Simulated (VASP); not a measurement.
Zr: single point with PBE

Zr:

```
Zr
1.0
     4.38452    0.00000    0.00000
     0.00000    4.38452    0.00000
    -2.19226   -2.19226    4.81960
Zr
3
Direct
  0.25000 0.75000 0.50000
  0.75000 0.25000 0.50000
  0.50000 0.50000 0.00000
```

- Program: VASP 6.6.1
- Task: single point
- Functional: PBE
- Potentials or basis: VASP PAW PBE potentials, release 64 (Zr_sv)
- Cutoff: 400 eV
- k mesh: 8 × 8 × 8
- Occupations: gaussian, width 0.1 eV
- Spin: no spin polarisation

```
Pressure               : -7.8 GPa
Band gap on the k mesh : zero (bands 18 and 19 overlap by 1.30 eV)
```

Stress tensor (GPa, compression positive):
```
-7.54  0.00  0.00
 0.00 -7.54  0.00
 0.00  0.00 -8.33
```

Levels at points of the mesh, in eV from the Fermi level:
| k point | band 16 | band 17 | band 18 | band 19 | band 20 | band 21 |
| --- | --- | --- | --- | --- | --- | --- |
| (0.00, 0.00, 0.00) | -1.13 | 0.02 | 0.02 | 0.16 | 0.58 | 0.58 |
| (0.50, 0.00, 0.00) | -0.68 | -0.37 | -0.25 | 0.26 | 0.96 | 1.08 |
| (0.50, 0.50, 0.00) | -0.69 | -0.44 | 0.17 | 0.44 | 0.65 | 1.68 |
| (0.00, 0.00, 0.50) | -1.04 | -1.03 | -1.03 | -0.92 | 1.00 | 1.91 |

Run time: 86 s on 1 thread of AMD EPYC 7R43 64-Core Processor (Zen 3), on a shared host, peak memory 0.18 GiB.
